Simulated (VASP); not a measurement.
# Cd2C (fluorite type) (Fm-3m) in VASP: further runs

Cd2C (fluorite type) is run at these levels: PBE; tasks: electric field gradients.

Everything below comes from runs of VASP 6.6.1. Logs are shortened: lines on timing, memory, paths and dates and some standing lists are left out, and cuts for length are marked.

## (1) The cell of the first run

The structure is cubic, space group Fm-3m (No. 225). The conventional cell has a = 5.887 Å, b = 5.887 Å, c = 5.887 Å, α = 90.00°, β = 90.00°, γ = 90.00°. C (site symmetry m-3m) has 8 Cd at 2.55 Å within 3.4 Å. Cd (site symmetry -43m) has 4 C at 2.55 Å and 6 Cd at 2.94 Å within 3.4 Å.

## (2) Electric field gradients, PBE

INCAR reads:

```
PREC = Accurate ; ENCUT = 520
EDIFF = 1E-8 ; ISMEAR = -1
SIGMA = 0.03 ; LREAL = False
LASPH = True ; NELM = 120
ALGO = Normal ; ISIF = 2
LWAVE = False ; LCHARG = False
GGA = PE ; LEFG = True
NBANDS = 21 ; GGA_COMPAT = False
```

KPOINTS reads:

```
Automatic mesh
0
Gamma
  10 10 10
```

POSCAR reads:

```
Cd2C
1.0
    0.0000000000      2.9436491089      2.9436491089
    2.9436491089      0.0000000000      2.9436491089
    2.9436491089      2.9436491089      0.0000000000
C Cd
1 2
Direct
    0.0000000000      0.0000000000      0.0000000000
    0.2500000000      0.2500000000      0.2500000000
    0.7500000000      0.7500000000      0.7500000000
```

Potentials or basis: VASP PAW PBE potentials, release 64 (C, Cd).

Started as:

```console
$ cat potpaw_PBE.64/C/POTCAR potpaw_PBE.64/Cd/POTCAR > POTCAR
$ mpirun -np 1 vasp_std > vasp.out
```

OUTCAR:

```text
PREC = Accurate
   ENCUT = 520
   EDIFF = 1E-8
   ISMEAR = -1
   LREAL = False
   LASPH = True
   NELM = 120
   ISIF = 2
   GGA = PE

 ion  position               nearest neighbor table
   1  0.000  0.000  0.000-   3 2.55   3 2.55   3 2.55   2 2.55   3 2.55   2 2.55   2 2.55   2 2.55

   2  0.250  0.250  0.250-   1 2.55   1 2.55   1 2.55   1 2.55   3 2.94   3 2.94   3 2.94   3 2.94
                             3 2.94   3 2.94
   3  0.750  0.750  0.750-   1 2.55   1 2.55   1 2.55   1 2.55   2 2.94   2 2.94   2 2.94   2 2.94
                             2 2.94   2 2.94

  LATTYP: Found a face centered cubic cell.
 ALAT       =     5.8872982178

  Lattice vectors:

 A1 = (   0.0000000000,   2.9436491089,   2.9436491089)
 A2 = (   2.9436491089,   0.0000000000,   2.9436491089)
 A3 = (   2.9436491089,   2.9436491089,   0.0000000000)

Analysis of symmetry for initial positions (statically):
=====================================================================
 Subroutine PRICEL returns:
 Original cell was already a primitive cell.

 Routine SETGRP: Setting up the symmetry group for a
 face centered cubic supercell.

 Subroutine GETGRP returns: Found 48 space group operations
 (whereof 48 operations were pure point group operations)
 out of a pool of 48 trial point group operations.

The static configuration has the point symmetry O_h .

Analysis of symmetry for dynamics (positions and initial velocities):
=====================================================================
 Subroutine PRICEL returns:
 Original cell was already a primitive cell.

 Routine SETGRP: Setting up the symmetry group for a
 face centered cubic supercell.

 Subroutine GETGRP returns: Found 48 space group operations
 (whereof 48 operations were pure point group operations)
 out of a pool of 48 trial point group operations.

The dynamic configuration has the point symmetry O_h .

 Subroutine INISYM returns: Found 48 space group operations
 (whereof 48 operations are pure point group operations),
 and found     1 'primitive' translations

----------------------------------------------------------------------------------------

                                     Primitive cell

  volume of cell :      51.0139

  direct lattice vectors                    reciprocal lattice vectors
     0.000000000  2.943649109  2.943649109    -0.169857202  0.169857202  0.169857202
     2.943649109  0.000000000  2.943649109     0.169857202 -0.169857202  0.169857202
     2.943649109  2.943649109  0.000000000     0.169857202  0.169857202 -0.169857202

  length of vectors
     4.162948493  4.162948493  4.162948493     0.294201303  0.294201303  0.294201303

  position of ions in fractional coordinates (direct lattice)
     0.000000000  0.000000000  0.000000000
     0.250000000  0.250000000  0.250000000
     0.750000000  0.750000000  0.750000000

  ion indices of the primitive-cell ions
   primitive index   ion index
                 1           1
                 2           2
                 3           3

----------------------------------------------------------------------------------------

 KPOINTS: Automatic mesh

Automatic generation of k-mesh.
 Grid dimensions read from file:
 generate k-points for:   10   10   10

 Generating k-lattice:

  Cartesian coordinates                     Fractional coordinates (reciprocal lattice)
    -0.016985720  0.016985720  0.016985720     0.100000000  0.000000000  0.000000000
     0.016985720 -0.016985720  0.016985720     0.000000000  0.100000000  0.000000000
     0.016985720  0.016985720 -0.016985720     0.000000000  0.000000000  0.100000000

  Length of vectors
     0.029420130  0.029420130  0.029420130

  Shift w.r.t. Gamma in fractional coordinates (k-lattice)
     0.000000000  0.000000000  0.000000000

 Subroutine IBZKPT returns following result:
 ===========================================

 Found     47 irreducible k-points:

 Following reciprocal coordinates:
            Coordinates               Weight
  0.000000  0.000000  0.000000      1.000000
  0.100000  0.000000  0.000000      8.000000
  0.200000  0.000000  0.000000      8.000000
  0.300000  0.000000  0.000000      8.000000
  0.400000  0.000000  0.000000      8.000000
  0.500000  0.000000  0.000000      4.000000
[... 16 lines left out ...]
  0.300000  0.300000  0.000000      6.000000
  0.400000  0.300000  0.000000     24.000000
 [... further k-points ...]
   k-points           NKPTS =     47   k-points in BZ     NKDIM =     47   number of bands    NBANDS=     21
   number of dos      NEDOS =    301   number of ions     NIONS =      3
   total plane-waves  NPLWV =  32768
   dimension x,y,z NGX =    32 NGY =   32 NGZ =   32
   dimension x,y,z NGXF=    64 NGYF=   64 NGZF=   64
   ions per type =               1   2
   NGX,Y,Z   is equivalent  to a cutoff of  12.78, 12.78, 12.78 a.u.
   NGXF,Y,Z  is equivalent  to a cutoff of  25.56, 25.56, 25.56 a.u.
 SYSTEM =  unknown system
   PREC   = accura    normal or accurate (medium, high low for compatibility)
   ISTART =      0    job   : 0-new  1-cont  2-samecut
   ICHARG =      2    charge: 1-file 2-atom 10-const
   ISPIN  =      1    spin polarized calculation?
   LNONCOLLINEAR =      F non collinear calculations
   LSORBIT =      F    spin-orbit coupling
   LASPH  =      T    aspherical Exc in radial PAW
   ENCUT  =  520.0 eV  38.22 Ry    6.18 a.u.   7.74  7.74  7.74*2*pi/ulx,y,z
   NELM   =    120;   NELMIN=  2; NELMDL= -5     # of ELM steps
   EDIFF  = 0.1E-07   stopping-criterion for ELM
   LREAL  =      F    real-space projection
   EDIFFG = 0.1E-06   stopping-criterion for IOM
   NSW    =      0    number of steps for IOM
   IBRION =     -1    ionic relax: 0-MD 1-quasi-New 2-CG
   NFREE  =      0    steps in history (QN), initial steepest desc. (CG)
   ISIF   =      2    stress and relaxation
   ISYM   =      2    0-nonsym 1-usesym 2-fastsym
   POTIM  = 0.5000    time-step for ionic-motion
   TEBEG  =    0.0;   TEEND  =   0.0 temperature during run
   PSTRESS=    0.0 pullay stress
   NELECT =      28.0000    total number of electrons
   NUPDOWN=      -1.0000    fix difference up-down
   EMIN   =  10.00;   EMAX   =-10.00  energy-range for DOS
   EFERMI =   0.00;   METHOD = LEGACY
   ISMEAR =    -1;   SIGMA  =   0.03  broadening in eV -4-tet -1-fermi 0-gaus
   EFERMI_NEDOS =   21; number of points for ismear=-14 and -15
   IALGO  =     38    algorithm
   IMIX   =      4    mixing-type and parameters
     AMIX     =   0.40;   BMIX     =  1.00
     AMIX_MAG =   1.60;   BMIX_MAG =  1.00
  volume/ion in A,a.u.               =      17.00       114.75
  Fermi-wavevector in a.u.,A,eV,Ry     =   1.340391  2.532972 24.444877  1.796648
  Thomas-Fermi vector in A             =   2.468707
   LORBIT       =      0    0 simple, 1 ext, 2 COOP (PROOUT), +10 PAW based schemes
   GGA     = PE    functional components
   LHFCALC =     F    Hartree Fock is set to
   AEXX    =    0.0000 exact exchange contribution
   IVDW    =     0    specifies the selected vdW correction
   LEPSILON=     F    determine dielectric tensor
   LRPA    =     F    only Hartree local field effects (RPA)
 non-spin polarized calculation
  energy-cutoff  :      520.00
  volume of cell :       51.01
 maximum number of plane-waves:      1390
   NGX = 15   NGY = 15   NGZ = 15

 number of electron      28.0000012 magnetization

 Free energy of the ion-electron system (eV)
  ---------------------------------------------------
  ext. energy  EPLUGINS =         0.00000000
  ---------------------------------------------------
  free energy    TOTEN  =        -7.30430822 eV

  energy without entropy =       -7.30312963  energy(sigma->0) =       -7.30371892

 E-fermi :   3.1991     XC(G=0): -11.0811

 val. band max:        3.1832034198   @ k =   0.2000   0.0000   0.0000
 cond. band min:       3.2328795517   @ k =  -0.1000   0.1000   0.0000
 fundamental gap:      0.0496761318
 Fermi energy:         3.1991357879

 k-point     1 :       0.0000    0.0000    0.0000
  band No.  band energies     occupation
      1      -8.4546      2.00000
      2      -6.4868      2.00000
      3      -6.4868      2.00000
      4      -6.3555      2.00000
      5      -6.3555      2.00000
      6      -6.3555      2.00000
[... 13 lines left out ...]
     20      12.7766      0.00000
     21      12.7766      0.00000

 k-point     2 :       0.1000    0.0000    0.0000
  band No.  band energies     occupation
      1      -8.3850      2.00000
      2      -6.4557      2.00000
      3      -6.4557      2.00000
      4      -6.3132      2.00000
      5      -6.3132      2.00000
      6      -6.3077      2.00000
[... 13 lines left out ...]
     20      12.4196      0.00000
     21      12.4196      0.00000

 k-point     3 :       0.2000    0.0000    0.0000
  band No.  band energies     occupation
      1      -8.2065      2.00000
      2      -6.3600      2.00000
      3      -6.3600      2.00000
      4      -6.1955      2.00000
      5      -6.1955      2.00000
      6      -6.1427      2.00000
[... 13 lines left out ...]
     20      11.9670      0.00000
     21      11.9670      0.00000

 k-point     4 :       0.3000    0.0000    0.0000
  band No.  band energies     occupation
      1      -8.0010      2.00000
      2      -6.2006      2.00000
      3      -6.2006      2.00000
      4      -6.0232      2.00000
      5      -6.0232      2.00000
      6      -5.8493      2.00000
[... 13 lines left out ...]
     20      12.0319      0.00000
     21      12.0319      0.00000

 k-point     5 :       0.4000    0.0000    0.0000
  band No.  band energies     occupation
      1      -7.8536      2.00000
      2      -5.9950      2.00000
      3      -5.9950      2.00000
      4      -5.8240      2.00000
      5      -5.8240      2.00000
      6      -5.6461      2.00000
[... 13 lines left out ...]
     20      12.6483      0.00000
     21      12.6483      0.00000
[... 382 lines left out ...]
     20      11.7327      0.00000
     21      13.5650      0.00000

 k-point    22 :      -0.2000    0.2000    0.0000
  band No.  band energies     occupation
      1      -7.9539      2.00000
      2      -6.3231      2.00000
      3      -6.1254      2.00000
      4      -5.9471      2.00000
      5      -5.8495      2.00000
      6      -5.7966      2.00000
[... 13 lines left out ...]
     20      12.0458      0.00000
     21      13.3711      0.00000

 k-point    23 :       0.3000    0.3000    0.0000
  band No.  band energies     occupation
      1      -7.9454      2.00000
      2      -6.3939      2.00000
      3      -6.2640      2.00000
      4      -5.7951      2.00000
      5      -5.7951      2.00000
      6      -5.5688      2.00000
[... 13 lines left out ...]
     20      15.3735      0.00000
     21      15.8803      0.00000

 k-point    24 :       0.4000    0.3000    0.0000
  band No.  band energies     occupation
      1      -7.8686      2.00000
      2      -6.3413      2.00000
      3      -6.1464      2.00000
      4      -5.7653      2.00000
      5      -5.6751      2.00000
      6      -5.6542      2.00000
[... 13 lines left out ...]
     20      15.0873      0.00000
     21      15.4525      0.00000

 [... further k-points ...]

------------------------ aborting loop because EDIFF is reached ----------------------------------------

  FORCE on cell =-STRESS in cart. coord.  units (eV):
  Direction    XX          YY          ZZ          XY          YZ          ZX
  --------------------------------------------------------------------------------------
  -------------------------------------------------------------------------------------
  Total        0.2214633      0.2214633      0.2214633     -0.0000000     -0.0000000      0.0000000
  in kB        6.9554330      6.9554330      6.9554330     -0.0000000     -0.0000000      0.0000000
  external PRESSURE =       6.9554330 kB  Pullay stress =       0.0000000 kB

 VOLUME and BASIS-vectors are now :
 -----------------------------------------------------------------------------
  energy-cutoff  :      520.00
  volume of cell :       51.01
      direct lattice vectors                 reciprocal lattice vectors
     0.000000000  2.943649109  2.943649109    -0.169857202  0.169857202  0.169857202
     2.943649109  0.000000000  2.943649109     0.169857202 -0.169857202  0.169857202
     2.943649109  2.943649109  0.000000000     0.169857202  0.169857202 -0.169857202

 POSITION                                       TOTAL-FORCE (eV/Angst)
 -----------------------------------------------------------------------------------
      0.00000      0.00000      0.00000        -0.000000      0.000000     -0.000000
      1.47182      1.47182      1.47182        -0.000000     -0.000000     -0.000000
      4.41547      4.41547      4.41547         0.000000      0.000000      0.000000
 -----------------------------------------------------------------------------------
    total drift:                               -0.000000     -0.000000      0.000000

  FREE ENERGIE OF THE ION-ELECTRON SYSTEM (eV)
  ---------------------------------------------------
  free  energy   TOTEN  =        -7.3043082185 eV

  energy  without entropy=       -7.3031296301  energy(sigma->0) =       -7.30371892

 Electric field gradients (V/A^2)
---------------------------------------------------------------------
 ion       V_xx      V_yy      V_zz      V_xy      V_xz      V_yz
---------------------------------------------------------------------
   1      -0.000    -0.000    -0.000     0.000     0.000     0.000
   2       0.000    -0.000     0.000     0.002     0.002     0.002
   3       0.000    -0.000     0.000     0.002     0.002     0.002
---------------------------------------------------------------------

 Electric field gradients after diagonalization (V/A^2)
 (convention: |V_zz| > |V_xx| > |V_yy|)
----------------------------------------------------------------------
 ion       V_xx      V_yy      V_zz     asymmetry (V_yy - V_xx)/ V_zz
----------------------------------------------------------------------
   1      -0.000    -0.000     0.000       0.000
   2      -0.002    -0.002     0.003       0.000
   3      -0.002    -0.002     0.003       0.000
----------------------------------------------------------------------

           NMR quadrupolar parameters

 Cq : quadrupolar parameter    Cq=e*Q*V_zz/h
 eta: asymmetry parameters     (V_yy - V_xx)/ V_zz
 Q  : nuclear electric quadrupole moment in mb (millibarn)
----------------------------------------------------------------------
 ion       Cq(MHz)       eta       Q (mb)
----------------------------------------------------------------------
   1       0.000       0.000       1.000
   2       0.000       0.000       1.000
   3       0.000       0.000       1.000
----------------------------------------------------------------------
```

Run time: 76 s. Hardware: 1 thread of Intel Xeon 8481C, shared host; peak memory 0.2 GiB.

Results:

```yaml
Free_energy: -7.3043 eV
Pressure: 0.7 GPa
Band_gap_on_the_k_mesh: zero (bands 14 and 15 overlap by 0.54 eV)
Largest_electric_field_gradient_by_atom: under 0.05 V/Å² on every atom
```

(Continued in part 2 of 2.)

The gap in the log of VASP goes by the Fermi energy; the results here count the filled bands.